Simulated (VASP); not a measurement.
Wanted: the native input for a VASP 6.6.1 run.

```yaml
Task: single point
Functional: PBEsol
Dispersion: D4
Potentials_or_basis: VASP PAW PBE potentials, release 64 (Sc_sv, S, Mo_sv, Se)
Cutoff: 400 eV
k_mesh: 12 × 12 × 1
Occupations: methfessel-paxton, width 0.1 eV
Spin: no spin polarisation
Dipole_correction: yes
Further_INCAR_settings: ALGO = Normal; EDIFF = 1e-06; NBANDS = 38; NELMDL = -8
```

The structure of Sc3MoSeS (an interface model) lies in POSCAR:

```
Sc3MoSeS
1.0
    3.1854210977      0.0000000000      0.0000000000
   -1.5927105489      2.7586555924      0.0000000000
    0.0000000000      0.0000000000     25.1626816510
Sc S Mo Se
3 1 1 1
Direct
    0.3333333333      0.6666666667      0.2781897453
    0.6666666667      0.3333333333      0.3778028098
    0.3333333333      0.6666666667      0.4790549144
    0.3333333333      0.6666666667      0.5815549642
    0.6666666667      0.3333333333      0.6436944557
    0.3333333333      0.6666666667      0.7114539682
```

The input as run:

INCAR

```
PREC = Accurate ; ENCUT = 400
EDIFF = 1E-6 ; ISMEAR = 1
SIGMA = 0.1 ; LREAL = F
LASPH = T ; NELM = 120
ALGO = Normal ; ISIF = 2
LWAVE = F ; LCHARG = T
LDIPOL = T ; IDIPOL = 3
DIPOL = 0.5 0.5 0.512 ; GGA = PS
IVDW = 13 ; LELF = T
LVHAR = T ; LVACPOTAV = T
NBANDS = 38 ; GGA_COMPAT = F
NELMDL = -8
```

KPOINTS

```
Automatic mesh
0
Gamma
  12 12 1
```

Potentials or basis: VASP PAW PBE potentials, release 64 (Sc_sv, S, Mo_sv, Se).

The run is started by

```bash
$ cat potpaw_PBE.64/Sc_sv/POTCAR potpaw_PBE.64/S/POTCAR potpaw_PBE.64/Mo_sv/POTCAR potpaw_PBE.64/Se/POTCAR > POTCAR
$ mpirun -np 1 vasp_std > vasp.out
```

Results of the run:

- Largest force: 0.042 eV/Å
- Band gap on the k mesh: zero (an odd number of electrons rules out a gap without spin polarisation)
- Dispersion energy per atom: -0.185 eV

Caveat: the PAW data sets were made with another functional, which shifts forces and pressure a little.

It took 4.8 min on 1 thread of Intel Xeon 8481C (shared host), peak memory 0.36 GiB.
